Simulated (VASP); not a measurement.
The system is Zr3H.

```
CELL_PARAMETERS angstrom
3.25000 0.00000 0.00000
-1.62500 2.81458 0.00000
0.00000 0.00000 7.85000
ATOMIC_POSITIONS crystal
Zr 0.00000 0.00000 0.00000
Zr 0.33333 0.66667 0.33330
Zr 0.66667 0.33333 0.66670
H 0.00000 0.00000 0.25000
```

```yaml
Program: VASP 6.6.1
Task: relaxation of cell and atoms
Functional: PBE
Potentials_or_basis: VASP PAW PBE potentials, release 64 (Zr_sv, H)
Cutoff: 600 eV
k_mesh: 7 × 7 × 3
Occupations: gaussian, width 0.2 eV
Spin: no spin polarisation
```

At the start: pressure 3.7 GPa; volume 17.95 Å³/atom.

Where does the relaxation end?

Over 8 steps the energy falls by 27.6 meV/atom and the volume is 18.44 Å³/atom (+2.7 %); space group P3m1 (No. 156, to 0.1 Å) before and after.

Step by step:
```
step  energy change (eV)  largest force (eV/Å)  pressure (GPa)  volume (Å³)
   1              0.0000                0.9728            3.65        71.81
   2             -0.0704                0.3937           -2.63        76.14
   3             -0.0749                0.4861           -1.50        75.25
   4             -0.1002                0.2748           -0.42        74.27
   5             -0.1052                0.2233            0.36        73.62
   6             -0.1088                0.1302           -0.08        73.91
   7             -0.1091                0.0950           -0.24        74.01
   8             -0.1104                0.0442            0.07        73.76
```

Final structure:
```
Zr H
1.0
     3.25979    0.00000    0.00000
    -1.62989    2.82306    0.00000
     0.00000    0.00000    8.01540
Zr H
3 1
Direct
  0.00000 0.00000 0.98994
  0.33333 0.66667 0.34676
  0.66667 0.33333 0.66761
  0.00000 0.00000 0.24570
```

Caveat: the relaxation stopped at a loose force limit of 0.08 eV/Å, so its end isn't a converged minimum.

Time and hardware: the PBE cell relaxation behind this (4 atoms in its input) took 5 min of wall time on one MPI rank of Intel Xeon Platinum 8488C (Sapphire Rapids). The command was `mpirun -np 1 vasp_std > vasp.out`. The host was shared with other jobs.
